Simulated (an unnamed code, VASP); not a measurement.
**TiSn2: VASP beside the unnamed code**

```xyz
3
Lattice="4.0443 0.0000 0.0000 -2.0222 3.5025 0.0000 0.0000 0.0000 4.3668" Properties=species:S:1:pos:R:3 pbc="T T T"
Ti    0.0000    0.0000    0.0000
Sn    0.0000    2.3350    2.1834
Sn    2.0222    1.1675    2.1834
```

Alike in both runs: task relaxation of cell and atoms; functional PBE; k mesh 6 × 6 × 4; occupations gaussian, width 0.1 eV; no spin polarisation.

|  | VASP | unnamed code |
| --- | --- | --- |
| version | VASP 6.6.1 | unnamed code |
| potentials or method | VASP PAW PBE potentials, release 64 (Ti_sv, Sn_d) | scalar-relativistic, plane waves, PAW |
| plane-wave cutoff (eV) | 600 | 420 |
| valence electrons in the cell | 40 | 40 |

```csv
,VASP,unnamed code,unnamed code less VASP
"gap on the k mesh at the Fermi level, each at its own relaxed structure (eV)",none,none,-
relaxed volume (Å³/atom),22.39,22.36,-0.024
relaxed length of the cell vector where the two differ most in proportion (Å),2.958,2.955,-0.0025
```

A gap of «none» marks a metal or a gap that the smearing closes.

Run times:

|  | VASP | unnamed code |
| --- | --- | --- |
| wall time | not given | 30 s |
| run on | 1 core | 1 thread |
| processor | Intel Xeon 6975P-C (Granite Rapids) | Arm Neoverse V2 |
| launch command | `mpirun -np 1 vasp_std > vasp.out` | `dft run input.yaml --threads 1 --pin off --max-ram 2560MiB --backend cpu --events-out ev --progress --plain --runs-dir out` |

Each time is that of a single run on a shared host, so it is rough. The unnamed code's time covers its whole relaxation, of 15 steps. The unnamed code was a development build.
